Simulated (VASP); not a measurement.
# FeO (Fm-3m) in VASP: single point with PBE+U

Aim: the single point of FeO with PBE+U.

All numbers are computed with VASP 6.6.1; they aren't measurements. Logs are shortened: lines on timing, memory, paths and dates and some standing lists are left out, and cuts for length are marked.

## (1) The cell of the first run

The structure is cubic, space group Fm-3m (No. 225). Conventional cell: a = 4.300 Å, b = 4.300 Å, c = 4.300 Å, α = 90.00°, β = 90.00°, γ = 90.00°. Within 2.8 Å of Fe (site symmetry m-3m) lie 6 O at 2.15 Å. Within 2.8 Å of O (site symmetry m-3m) lie 6 Fe at 2.15 Å.

## (2) Single point, PBE+U, collinear spin, ferromagnetic start

INCAR reads:

```
SYSTEM = FeO
PREC     = Accurate       ! precision mode
ENCUT    = 600            ! plane-wave cutoff, eV
EDIFF    = 1E-6           ! SCF threshold, eV
ISMEAR   = -1             ! smearing method
SIGMA    = 0.05           ! smearing width, eV
LREAL    = .False.        ! projectors in reciprocal space
LASPH    = .True.         ! aspherical terms in the spheres
NELM     = 200            ! most SCF steps
ALGO     = Normal         ! electronic algorithm
ISIF     = 2              ! what is computed and relaxed
LWAVE    = .False.        ! write WAVECAR
LCHARG   = .False.        ! write CHGCAR
ISPIN    = 2              ! spin polarisation
MAGMOM   = 3.7 0          ! initial moments
LORBIT   = 11             ! projections on sites
LMAXMIX  = 4              ! l up to which the mixer works
LDAU     = .True.         ! DFT+U
LDAUTYPE = 2            
LDAUL    = 2 -1           ! shell
LDAUU    = 4.3 0          ! U, eV
LDAUJ    = 0 0          
LDAUPRINT= 1            
GGA      = PE             ! functional
NBANDS   = 18             ! bands
GGA_COMPAT= .False.
```

KPOINTS reads:

```
Automatic mesh
0
Gamma
  6 6 6
  0 0 0
```

POSCAR reads:

```
FeO
1.0
    0.0000000000      2.1500000000      2.1500000000
    2.1500000000      0.0000000000      2.1500000000
    2.1500000000      2.1500000000      0.0000000000
Fe O
1 1
Direct
    0.0000000000      0.0000000000      0.0000000000
    0.5000000000      0.5000000000      0.5000000000
```

Potentials or basis: VASP PAW PBE potentials, release 64 (Fe, O).

Launch:

```sh
> cat potpaw_PBE.64/Fe/POTCAR potpaw_PBE.64/O/POTCAR > POTCAR
> mpirun -np 1 vasp_std > vasp.out
```

OUTCAR:

```text
SYSTEM = FeO
   PREC = Accurate
   ENCUT = 600
   EDIFF = 1E-6
   ISMEAR = -1
   LREAL = .False.
   LASPH = .True.
   NELM = 200
   ISIF = 2
   ISPIN = 2
   LORBIT = 11
   GGA = PE

 ion  position               nearest neighbor table
   1  0.000  0.000  0.000-   2 2.15   2 2.15   2 2.15   2 2.15   2 2.15   2 2.15
   2  0.500  0.500  0.500-   1 2.15   1 2.15   1 2.15   1 2.15   1 2.15   1 2.15

  LATTYP: Found a face centered cubic cell.
 ALAT       =     4.3000000000

  Lattice vectors:

 A1 = (   0.0000000000,   2.1500000000,   2.1500000000)
 A2 = (   2.1500000000,   0.0000000000,   2.1500000000)
 A3 = (   2.1500000000,   2.1500000000,   0.0000000000)

Analysis of symmetry for initial positions (statically):
=====================================================================
 Subroutine PRICEL returns:
 Original cell was already a primitive cell.

 Routine SETGRP: Setting up the symmetry group for a
 face centered cubic supercell.

 Subroutine GETGRP returns: Found 48 space group operations
 (whereof 48 operations were pure point group operations)
 out of a pool of 48 trial point group operations.

The static configuration has the point symmetry O_h .

Analysis of symmetry for dynamics (positions and initial velocities):
=====================================================================
 Subroutine PRICEL returns:
 Original cell was already a primitive cell.

 Routine SETGRP: Setting up the symmetry group for a
 face centered cubic supercell.

 Subroutine GETGRP returns: Found 48 space group operations
 (whereof 48 operations were pure point group operations)
 out of a pool of 48 trial point group operations.

The dynamic configuration has the point symmetry O_h .

Analysis of structural, dynamic, and magnetic symmetry:
=====================================================================
 Subroutine PRICEL returns:
 Original cell was already a primitive cell.

 Routine SETGRP: Setting up the symmetry group for a
 face centered cubic supercell.

[... 163 lines left out ...]
  o =  0.9693  v =  1.0000  0.0000  0.0000  0.0000  0.0000  0.0000  0.0000  0.0000  0.0000  0.0000      0.0000  0.0000  0.0000  0.0000  0.0000  0.0000  0.0000  0.0000  0.0000  0.0000
  o =  0.9693  v =  0.0000  0.1287  0.0000  0.9917 -0.0000  0.0000  0.0000  0.0000  0.0000  0.0000      0.0000  0.0000  0.0000  0.0000  0.0000  0.0000  0.0000  0.0000  0.0000  0.0000
  o =  0.9693  v =  0.0000  0.9917 -0.0000 -0.1287  0.0000  0.0000  0.0000  0.0000  0.0000  0.0000      0.0000  0.0000  0.0000  0.0000  0.0000  0.0000  0.0000  0.0000  0.0000  0.0000
  o =  1.0183  v =  0.0000 -0.0000  0.0012  0.0000  1.0000  0.0000  0.0000  0.0000  0.0000  0.0000      0.0000  0.0000  0.0000  0.0000  0.0000  0.0000  0.0000  0.0000  0.0000  0.0000
  o =  1.0183  v =  0.0000  0.0000  1.0000 -0.0000 -0.0012  0.0000  0.0000  0.0000  0.0000  0.0000      0.0000  0.0000  0.0000  0.0000  0.0000  0.0000  0.0000  0.0000  0.0000  0.0000

 number of electron      13.9999997 magnetization       4.0092649

 Free energy of the ion-electron system (eV)
  ---------------------------------------------------
  ext. energy  EPLUGINS =         0.00000000
  ---------------------------------------------------
  free energy    TOTEN  =       -12.82253302 eV

  energy without entropy =      -12.80928829  energy(sigma->0) =      -12.81591065

 E-fermi :   6.8298     XC(G=0): -12.1924

 val. band max:        6.8276584610   @ k =  -0.3333   0.3333   0.1667
 cond. band min:       6.8778314554   @ k =  -0.3333   0.3333   0.1667
 fundamental gap:      0.0501729944
 Fermi energy:         6.8297842543

 spin component 1

 k-point     1 :       0.0000    0.0000    0.0000
  band No.  band energies     occupation
      1     -14.2745      1.00000
      2       0.1259      1.00000
      3       0.1259      1.00000
      4       0.2214      1.00000
      5       0.2214      1.00000
      6       0.2214      1.00000
[... 312 lines left out ...]
      4      -0.8607      1.00000
      5       0.9559      1.00000
      6       1.1902      1.00000
[... 10 lines left out ...]
     17      33.5194      0.00000
     18      36.0126      0.00000
 Fermi energy:         6.8297842543

 spin component 2

 k-point     1 :       0.0000    0.0000    0.0000
  band No.  band energies     occupation
      1     -13.8998      1.00000
      2       3.1006      1.00000
      3       3.1006      1.00000
      4       3.1006      1.00000
      5       6.0962      1.00000
      6       6.0967      1.00000
[... 313 lines left out ...]
      5       5.9470      1.00000
      6       7.2812      0.00012
[... 10 lines left out ...]
     17      36.2548      0.00000
     18      37.4339      0.00000

------------------------ aborting loop because EDIFF is reached ----------------------------------------

  FORCE on cell =-STRESS in cart. coord.  units (eV):
  Direction    XX          YY          ZZ          XY          YZ          ZX
  --------------------------------------------------------------------------------------
  -------------------------------------------------------------------------------------
  Total        0.1196714      0.1196714      0.1196714      0.0000000     -0.0000000      0.0000000
  in kB        9.6461857      9.6461857      9.6461857      0.0000000     -0.0000000      0.0000000
  external PRESSURE =       9.6461857 kB  Pullay stress =       0.0000000 kB

 VOLUME and BASIS-vectors are now :
 -----------------------------------------------------------------------------
  energy-cutoff  :      600.00
  volume of cell :       19.88
      direct lattice vectors                 reciprocal lattice vectors
     0.000000000  2.150000000  2.150000000    -0.232558140  0.232558140  0.232558140
     2.150000000  0.000000000  2.150000000     0.232558140 -0.232558140  0.232558140
     2.150000000  2.150000000  0.000000000     0.232558140  0.232558140 -0.232558140

 POSITION                                       TOTAL-FORCE (eV/Angst)
 -----------------------------------------------------------------------------------
      0.00000      0.00000      0.00000         0.000000      0.000000      0.000000
      2.15000      2.15000      2.15000        -0.000000     -0.000000      0.000000
 -----------------------------------------------------------------------------------
    total drift:                                0.000000     -0.000000      0.000000

  FREE ENERGIE OF THE ION-ELECTRON SYSTEM (eV)
  ---------------------------------------------------
  free  energy   TOTEN  =       -12.8225330171 eV

  energy  without entropy=      -12.8092882888  energy(sigma->0) =      -12.81591065

 total charge

# of ion       s       p       d       tot
------------------------------------------
    1        0.297   0.372   6.080   6.749
    2        1.550   3.467   0.000   5.016
--------------------------------------------------
tot          1.846   3.839   6.080  11.765

 magnetization (x)

# of ion       s       p       d       tot
------------------------------------------
    1        0.028   0.020   3.781   3.829
    2        0.023   0.180   0.000   0.203
--------------------------------------------------
tot          0.050   0.200   3.781   4.032
```

OSZICAR:

```text
N       E                     dE             d eps       ncg     rms          rms(c)
DAV:   1     0.822572804185E+02    0.82257E+02   -0.75093E+03  1248   0.102E+03
DAV:   2    -0.956000233409E+01   -0.91817E+02   -0.76453E+02  1198   0.221E+02
DAV:   3    -0.152591283408E+02   -0.56991E+01   -0.56213E+01  1316   0.600E+01
DAV:   4    -0.152991906660E+02   -0.40062E-01   -0.40042E-01  1390   0.479E+00
DAV:   5    -0.152994218422E+02   -0.23118E-03   -0.23117E-03  1308   0.369E-01    0.175E+01
DAV:   6    -0.130472876028E+02    0.22521E+01   -0.13541E+01  1464   0.603E+01    0.243E+01
DAV:   7    -0.128404653204E+02    0.20682E+00   -0.12865E+00  1318   0.236E+01    0.117E+01
DAV:   8    -0.128350379615E+02    0.54274E-02   -0.16408E-01  1446   0.355E+00    0.606E+00
DAV:   9    -0.128219956184E+02    0.13042E-01   -0.15591E-02  1258   0.126E+00    0.900E-01
DAV:  10    -0.128223610263E+02   -0.36541E-03   -0.37617E-03  1504   0.623E-01    0.108E-01
DAV:  11    -0.128224774164E+02   -0.11639E-03   -0.28691E-04  1398   0.194E-01    0.820E-02
DAV:  12    -0.128225186369E+02   -0.41220E-04   -0.14906E-05  1348   0.428E-02    0.312E-02
DAV:  13    -0.128225320625E+02   -0.13426E-04   -0.76092E-06  1380   0.268E-02    0.806E-03
DAV:  14    -0.128225330171E+02   -0.95467E-06   -0.16426E-06  1098   0.110E-02
   1 F= -.12822533E+02 E0= -.12815911E+02  d E =-.132447E-01  mag=     4.0093
```

stdout:

```text
POSCAR found type information on POSCAR FeO
 POSCAR found :  2 types and       2 ions
 scaLAPACK will be used
 LDA part: xc-table for (Slater+PW92), standard interpolation
 POSCAR, INCAR and KPOINTS ok, starting setup
 FFT: planning ... GRIDC
 FFT: planning ... GRID_SOFT
 FFT: planning ... GRID
 WAVECAR not read
 entering main loop
```

Run time: 21 s. Hardware: 1 thread of Intel Xeon 8259CL, shared host; peak memory 0.15 GiB.

Results:

| Quantity | Value |
| --- | --- |
| Free energy | -12.8225 eV |
| Pressure | 1.0 GPa |
| Band gap on the k mesh | zero (filled and empty bands overlap) |
| Net moment | 4.01 μB per cell |
| Site moments | Fe +3.83; O +0.20 μB |
| Valence electrons inside the program's atomic spheres | Fe 6.75; O 5.02 |

Levels at points of the mesh, in eV from the Fermi level:
Spin up:
| k point | band 7 | band 8 | band 9 | band 10 | band 11 | band 12 |
| --- | --- | --- | --- | --- | --- | --- |
| (0.00, 0.00, 0.00) | -4.11 | -4.11 | -4.11 | -0.33 | 15.05 | 15.10 |
| (0.50, 0.00, 0.00) | -4.78 | -1.92 | -1.92 | 3.63 | 8.02 | 12.04 |
| (0.50, 0.50, 0.00) | -5.64 | -5.32 | -5.32 | 4.72 | 8.42 | 9.06 |
Spin down:
| k point | band 1 | band 2 | band 3 | band 4 | band 5 | band 6 | band 7 | band 8 | band 9 | band 10 |
| --- | --- | --- | --- | --- | --- | --- | --- | --- | --- | --- |
| (0.00, 0.00, 0.00) | -20.73 | -3.73 | -3.73 | -3.73 | -0.73 | -0.73 | -0.73 | 0.38 | 1.10 | 1.10 |
| (0.50, 0.00, 0.00) | -19.51 | -8.49 | -5.28 | -5.28 | 0.44 | 0.44 | 0.57 | 3.44 | 3.44 | 4.01 |
| (0.50, 0.50, 0.00) | -19.43 | -7.43 | -4.92 | -4.92 | -2.19 | 0.78 | 0.78 | 1.68 | 2.01 | 6.19 |

Eigenvalues of the final occupation matrices:
| site | spin | trace | eigenvalues |
| --- | --- | --- | --- |
| site 1 d | 1 | 4.94 | 0.97 0.97 0.97 1.02 1.02 |
| site 1 d | 2 | 1.16 | 0.11 0.11 0.31 0.31 0.31 |

Caveat: the k points lie up to 0.42 Å⁻¹ apart, too coarse for converged energies and pressures of a metal; a cell with one magnetic atom can't hold antiferromagnetic order, which such compounds often take. The state reached can hang on the start; a lower one may exist.

The gap in the log of VASP goes by the Fermi energy; the results here count the filled bands.